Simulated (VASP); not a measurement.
Input of a VASP 6.6.1 run:

File INCAR:

```
ALGO = Normal
EDIFF = 1E-6
ENCUT = 520
GGA = PE
ISIF = 2
ISMEAR = 0
LASPH = T
LCHARG = F
LREAL = F
LWAVE = F
NBANDS = 15
NELM = 80
PREC = Accurate
SIGMA = 0.15
```

The input KPOINTS:

```
k-points
0
Gamma
  24 24 24
```

POSCAR

```
TiC
1.0
    0.0000000000      2.1664615256      2.2206230637
    2.1664615256      0.0000000000      2.2206230637
    2.1664615256      2.1664615256      0.0000000000
Ti C
1 1
Direct
    0.0000000000      0.0000000000      0.0000000000
    0.5000000000      0.5000000000      0.5000000000
```

Potentials or basis: VASP PAW PBE potentials, release 64 (Ti_sv, C).

Run with:

```bash
$ cat potpaw_PBE.64/Ti_sv/POTCAR potpaw_PBE.64/C/POTCAR > POTCAR
$ mpirun -np 1 vasp_std > vasp.out
```

Estimate the band gap on the k mesh.

zero (bands 8 and 9 overlap by 1.22 eV).

Predict the pressure.

-5.5 GPa.

Stress tensor (GPa, compression positive):
```
 -2.74   0.00   0.00
  0.00  -2.74   0.00
  0.00   0.00 -10.99
```

Caveat: the cell differs from its parent crystal (strain +0.000 along x and y, +0.025 along z); the stress differs along the axes, from -11 to -3 GPa.

The PBE single point behind this (2 atoms in its input) took 3 min of wall time on one MPI rank of Intel Xeon Platinum 8259CL (Skylake/Cascade Lake). The host was shared with other jobs, which can slow a run.
